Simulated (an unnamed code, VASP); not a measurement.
One calculation of AgI, two programs

Contents of POSCAR:

```
AgI
1.0
    4.6508441734      0.0000000000      0.0000000000
   -2.3254220867      4.0277492032      0.0000000000
    0.0000000000      0.0000000000      7.5992557289
Ag I
2 2
Direct
    0.3333333333      0.6666666667      0.0000049601
    0.6666666667      0.3333333333      0.5000049601
    0.3333333333      0.6666666667      0.3749950399
    0.6666666667      0.3333333333      0.8749950399
```

The input INCAR.step1:

```
SYSTEM = AgI
  PREC = Accurate
  ENCUT = 400
  EDIFF = 1E-5
  ISMEAR = 0
  SIGMA = 0.01
  LREAL = .False.
  LASPH = .True.
  NELM = 120
  ALGO = Normal
  ISIF = 2
  LWAVE = .True.
  LCHARG = .False.
  GGA = PE
  NBANDS = 26
  GGA_COMPAT = .False.
  KPAR = 4
```

File INCAR.step2:

```
SYSTEM = AgI
  PREC = Accurate
  ENCUT = 400
  EDIFF = 1E-6
  ISMEAR = 0
  SIGMA = 0.01
  LREAL = .False.
  LASPH = .True.
  NELM = 120
  ALGO = Normal
  ISIF = 2
  LWAVE = .False.
  LCHARG = .False.
  GGA = PE
  LHFCALC = .True.
  HFSCREEN = 0.2079
  PRECFOCK = Normal
  ISTART = 1
  NBANDS = 26
  GGA_COMPAT = .False.
  KPAR = 4
```

Contents of KPOINTS:

```
Automatic mesh
0
Gamma
  6 6 2
  0 0 0
```

Input for the unnamed code:

```yaml
crystal:
  lattice:
    - [4.6508441734, 0.0, 0.0]
    - [-2.3254220867, 4.0277492032, 0.0]
    - [0.0, 0.0, 7.5992557289]
  atoms:
    - { symbol: Ag, position: [0.3333333333, 0.6666666667, 4.9601e-06] }
    - { symbol: Ag, position: [0.6666666667, 0.3333333333, 0.5000049601] }
    - { symbol: I, position: [0.3333333333, 0.6666666667, 0.3749950399] }
    - { symbol: I, position: [0.6666666667, 0.3333333333, 0.8749950399] }
kpoints:
  mp_grid: { grid: [6, 6, 2] }
  band_path:
    path:
      - [0.0, 0.0, 0.0]
      - [0.5, 0.0, 0.0]
      - [0.3333333333, 0.3333333333, 0.0]
      - [0.0, 0.0, 0.5]
      - [0.5, 0.0, 0.5]
      - [0.3333333333, 0.3333333333, 0.5]
    npoints: 1
hamiltonian:
  xc: hse06
scf:
  occupations: { method: fixed }
  n_extra_bands: 5
output:
  forces: true
  stress: true
  eigenvalues: true
  write_density: true
  write_potential: true
  elf: true
  volumetric_format: npy
```

Alike in both runs: task single point; functional HSE06; k mesh 6 × 6 × 2; no spin polarisation.

|  | VASP | unnamed code |
| --- | --- | --- |
| version | VASP 6.6.1 | unnamed code |
| potentials or method | VASP PAW PBE potentials, release 64 (Ag, I) | plane waves, PAW |
| plane-wave cutoff (eV) | 400 | 420 |
| occupations | gaussian, width 0.01 eV | fixed |
| valence electrons in the cell | 36 | 72 |

The unnamed code gave:

| Quantity | Value |
| --- | --- |
| gap on the k mesh at the Fermi level (eV) | 2.53 |
| pressure (GPa) | 0.5 |

Question: What did VASP give for the same quantities?

Answer: gap on the k mesh at the Fermi level (eV): 2.51; pressure (GPa): 0.3.

VASP's potentials hold 36 valence electrons a cell and the unnamed code's 72, so a difference there can come from the potentials and not from the codes. The unnamed code's warnings: stress exchange threshold loose, stress scf threshold loose.

Neither program's run includes spin-orbit coupling.

Time and hardware:

- unnamed code: 192 s of wall time on 2 threads of an Arm Neoverse V1, started by `dft run input.yaml --threads 2 --pin off --max-ram 2211MiB --backend cpu --events-out ev --progress --plain --runs-dir out`.

Each time is that of a single run on a host shared with other jobs, which can slow it. A time includes anything else that the run computed. The unnamed code was a development build. These times show the scale of the cost.
